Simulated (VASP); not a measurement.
Here is a VASP 6.6.1 calculation.

The input INCAR:

```
  PREC = Accurate
  ENCUT = 600
  EDIFF = 1E-7
  ISMEAR = 0
  SIGMA = 0.1
  LREAL = F
  LASPH = T
  NELM = 120
  ALGO = Normal
  ISIF = 3
  LWAVE = F
  LCHARG = F
  GGA = PE
  IBRION = 2
  NSW = 90
  EDIFFG = -0.04
  GGA_COMPAT = F
  NELMIN = 4
```

The input KPOINTS:

```
Automatic mesh
0
Gamma
  6 6 6
```

The input POSCAR:

```
Cu2Mo
1.0
    0.0000000000      2.8133995600      2.8133995600
    2.8133995600      0.0000000000      2.8133995600
    2.8133995600      2.8133995600      0.0000000000
Cu Mo
2 1
Direct
    0.2500000000      0.2500000000      0.2500000000
    0.0000000000      0.0000000000      0.0000000000
    0.7500000000      0.7500000000      0.7500000000
```

Potentials or basis: VASP PAW PBE potentials, release 64 (Cu, Mo_sv).

The run is started by

```console
$ cat potpaw_PBE.64/Cu/POTCAR potpaw_PBE.64/Mo_sv/POTCAR > POTCAR
$ mpirun -np 1 vasp_std > vasp.out
```

**Question.** What does it give for the relaxed cell?

**Answer.** a = 3.986 Å, b = 3.986 Å, c = 3.986 Å, α = 60.00°, β = 60.00°, γ = 60.00°.

**Question.** Estimate the space group after relaxing (to 0.1 Å).

**Answer.** F-43m (No. 216).

**Question.** Estimate the band gap on the k mesh.

**Answer.** Zero (bands 18 and 19 overlap by 0.61 eV).

**Question.** What does it give for the relaxed volume?

**Answer.** 14.93 Å³/atom.

The path:
| step | energy change (eV) | largest force (eV/Å) | pressure (GPa) | volume (Å³) |
| --- | --- | --- | --- | --- |
| 1 | 0.0000 | 0.0000 | 0.79 | 44.54 |
| 2 | 0.0000 | 0.0000 | -0.79 | 45.01 |
| 3 | -0.0006 | 0.0000 | 0.00 | 44.78 |

Cost: the PBE cell relaxation behind this (3 atoms in its input) needed 81 s on one MPI rank of Intel Xeon (Emerald Rapids). The host was shared with other jobs.
